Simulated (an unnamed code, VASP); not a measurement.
RuBr2 in VASP and in the unnamed code

Contents of INCAR:

```
ALGO     = Normal         # electronic algorithm
DIPOL    = 0.5 0.5 0.298
EDIFF    = 1E-6           # SCF threshold, eV
ENCUT    = 520            # plane-wave cutoff, eV
IDIPOL   = 3            
ISIF     = 2              # what is computed and relaxed
ISMEAR   = 0              # smearing method
LASPH    = T              # aspherical terms in the spheres
LCHARG   = F              # write CHGCAR
LDIPOL   = T            
LREAL    = F              # projectors in reciprocal space
LWAVE    = F              # write WAVECAR
NBANDS   = 21             # bands
NELM     = 60             # most SCF steps
PREC     = Accurate       # precision mode
SIGMA    = 0.01           # smearing width, eV
```

KPOINTS

```
k-points
0
Gamma
  12 12 1
```

Contents of POSCAR:

```
RuBr2
1.0
    3.7442279224      0.0000000000      0.0000000000
   -1.8721139612      3.2425964984      0.0000000000
    0.0000000000      0.0000000000     30.2001116944
Ru Br
1 2
Direct
    0.0000000000      0.0000000000      0.2980121428
    0.3333333333      0.6666666667      0.3423956968
    0.6666666667      0.3333333333      0.2536285889
```

Input for the unnamed code:

```yaml
crystal:
  lattice:
    - [3.7442279224, 0.0, 0.0]
    - [-1.8721139612, 3.2425964984, 0.0]
    - [0.0, 0.0, 30.2001116944]
  atoms:
    - { symbol: Ru, position: [0.0, 0.0, 0.2980121428] }
    - { symbol: Br, position: [0.3333333333, 0.6666666667, 0.3423956968] }
    - { symbol: Br, position: [0.6666666667, 0.3333333333, 0.2536285889] }
  periodic: [true, true, false]
kpoints:
  mp_grid: { grid: [12, 12, 1] }
  band_path:
    path:
      - [0.0, 0.0, 0.0]
      - [0.5, 0.0, 0.0]
      - [0.3333333333, 0.3333333333, 0.0]
      - [-0.005208, 0.244792, 0.0]
      - [0.0, 0.226563, 0.0]
      - [0.0, 0.25, 0.0]
    npoints: 1
hamiltonian:
  xc: lda
scf:
  occupations: { method: fixed }
  n_extra_bands: 4
output:
  forces: true
  stress: true
  eigenvalues: true
```

Alike in both runs: task single point; functional LDA; k mesh 12 × 12 × 1; no spin polarisation.

|  | VASP | unnamed code |
| --- | --- | --- |
| version | VASP 6.6.1 | unnamed code |
| potentials or method | VASP PAW LDA potentials, release 64 (Ru_pv, Br) | plane waves, PAW |
| plane-wave cutoff (eV) | 520 | 420 |
| occupations | gaussian, width 0.01 eV | fixed |
| valence electrons in the cell | 28 | 30 |

```csv
,VASP,unnamed code,unnamed code less VASP
gap on the k mesh at the Fermi level (eV),0.95,0.95,0.000
rms of the force components (eV/Å),0.403,0.416,+0.0128
```

LDA's correlation is that of Perdew and Zunger in VASP and of Perdew and Wang (1992) in the unnamed code. Atom by atom the forces differ by 0.013 eV/Å (rms over components). VASP's potentials hold 28 valence electrons a cell and the unnamed code's 30, so a difference there can come from the potentials and not from the codes.

Cost of the runs:

- unnamed code: 4 s of wall time on 2 threads of an AMD EPYC 7R13 (Zen 3), started by `dft run input.yaml --threads 2 --pin off --max-ram 18432MiB --backend cpu --events-out ev --progress --plain --runs-dir out`.

Each time is that of a single run on a shared host, so it is rough. A time includes anything else that the run computed. The unnamed code was a development build.
